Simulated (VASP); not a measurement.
Crystal: Pb.

```
Pb
1.0
     0.00000    2.52123    2.52123
     2.52123    0.00000    2.52123
     2.52123    2.52123    0.00000
Pb
1
Direct
  0.00000 0.00000 0.00000
```

Base run:

* Program: VASP 6.6.1
* Functional: r2SCAN
* Potentials or basis: VASP PAW PBE potentials, release 64 (Pb_d)
* Cutoff: 550 eV
* k mesh: 14 × 14 × 14
* Occupations: gaussian, width 0.05 eV
* Spin: no spin polarisation

Its results: band gap on the k mesh zero (bands 7 and 8 overlap by 8.75 eV); pressure -1.1 GPa.

Problem. The run is repeated on the same cell with these changes: functional from r2SCAN to PBE; cutoff from 550 eV to 500 eV; k mesh from 14 × 14 × 14 to 8 × 8 × 8. What comes out?

Solution. Band gap on the k mesh zero (bands 7 and 8 overlap by 8.25 eV); pressure 0.0 GPa.

Several settings changed at once.

Caveats: spin-orbit coupling is left out, which moves the levels of the heavy elements; the PAW data sets were made with another functional, which shifts forces and pressure a little (at least some runs).

Wall times: PBE single point, 11 s on one MPI rank of Intel Xeon (Emerald Rapids); r2SCAN single point, 2.5 min on one MPI rank of Intel Xeon 8481C. Launch command: `mpirun -np 1 vasp_std > vasp.out`. The times give a sense of scale, and aren't a controlled comparison. The hosts were shared with other jobs.
